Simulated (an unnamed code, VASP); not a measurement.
**Sc2Al in VASP and in the unnamed code**

Contents of POSCAR:

```
Sc2Al
1.0
    4.8975982271     -0.0366055545     -0.0507007564
   -2.4805004536      4.2613745402      0.0154381728
   -0.0638490692     -0.0144138432      6.1747536439
Sc Al
4 2
Direct
    0.0011442837     -0.0220988435     -0.0005929822
    0.0200119774      0.0055233594      0.4920684052
    0.3284685611      0.6788900254      0.7567703594
    0.6601932642      0.3298386481      0.2615353841
    0.3262094397      0.6574383080      0.2443870971
    0.6627271114      0.3065041705      0.7347099420
```

Contents of INCAR.step1:

```
SYSTEM = Sc2Al
PREC = Accurate
ENCUT = 550
ISMEAR = 0
SIGMA = 0.1
LREAL = .False.
LASPH = .True.
NELM = 120
NBANDS = 34
GGA = PE
ALGO = Normal
EDIFF = 1E-5
LWAVE = .True.
LCHARG = .False.
GGA_COMPAT = .False.
```

INCAR.step2

```
SYSTEM = Sc2Al
PREC = Accurate
ENCUT = 550
EDIFF = 1E-6
ISMEAR = 0
SIGMA = 0.1
LREAL = .False.
LASPH = .True.
NELM = 120
ALGO = Normal
ISIF = 2
LWAVE = .False.
LCHARG = .False.
METAGGA = R2SCAN
LMIXTAU = .True.
NBANDS = 34
ISTART = 1
GGA_COMPAT = .False.
```

File KPOINTS:

```
Automatic mesh
0
Gamma
  4 4 4
  0 0 0
```

Input for the unnamed code:

```yaml
crystal:
  lattice:
    - [4.8975982271, -0.0366055545, -0.0507007564]
    - [-2.4805004536, 4.2613745402, 0.0154381728]
    - [-0.0638490692, -0.0144138432, 6.1747536439]
  atoms:
    - { symbol: Sc, position: [0.0011442837, -0.0220988435, -0.0005929822] }
    - { symbol: Sc, position: [0.0200119774, 0.0055233594, 0.4920684052] }
    - { symbol: Sc, position: [0.3284685611, 0.6788900254, 0.7567703594] }
    - { symbol: Sc, position: [0.6601932642, 0.3298386481, 0.2615353841] }
    - { symbol: Al, position: [0.3262094397, 0.657438308, 0.2443870971] }
    - { symbol: Al, position: [0.6627271114, 0.3065041705, 0.734709942] }
basis:
  ecutwfc: 500
kpoints:
  mp_grid: { grid: [4, 4, 4] }
hamiltonian:
  xc: r2scan
scf:
  occupations: { method: gaussian, width: 0.1 }
output:
  forces: true
  stress: true
  eigenvalues: true
```

Change from the starting cell: kmesh displaced: [4, 4, 4] Gamma-centred.

Alike in both runs: task single point; functional r2SCAN; k mesh 4 × 4 × 4; occupations gaussian, width 0.1 eV; no spin polarisation.

|  | VASP | unnamed code |
| --- | --- | --- |
| version | VASP 6.6.1 | unnamed code |
| potentials or method | VASP PAW PBE potentials, release 64 (Sc_sv, Al), cutoff 550 eV | scalar-relativistic, plane waves, PAW |
| valence electrons in the cell | 50 | 50 |

The unnamed code gave:

- gap on the k mesh at the Fermi level (eV): none
- pressure (GPa): 0.2
- traceless stress, the component that is largest in VASP (GPa): 1.29
- rms of the force components (eV/Å): 0.516

Q: Estimate VASP's values.

A: gap on the k mesh at the Fermi level (eV): none; pressure (GPa): 0.3; traceless stress, the component that is largest in VASP (GPa): 1.29; rms of the force components (eV/Å): 0.519.

VASP's potentials were made for PBE, not for r2SCAN. Atom by atom the forces differ by 0.003 eV/Å (rms over components). A gap of «none» marks a metal or a gap that the smearing closes. With one functional, cell and mesh, what is left measures potentials, basis and numerics.

The k mesh is coarse, so the values compare programs but aren't converged.

Cost of the runs:

|  | VASP | unnamed code |
| --- | --- | --- |
| wall time | not given | 61 s |
| run on | 1 core | 1 thread |
| processor | Intel Xeon 6975P-C (Granite Rapids) | Intel Xeon at 2.5 GHz (Skylake/Cascade Lake) |
| launch command | `mpirun -np 1 vasp_std > vasp.out` | `dft run input.yaml --threads 1 --pin off --max-ram 2560MiB --backend cpu --events-out ev --progress --plain --runs-dir out` |

Each run was timed once on a host shared with other jobs, which can slow it. A run may also have computed things that aren't shown. The unnamed code was a development build. These times show the scale of the cost.
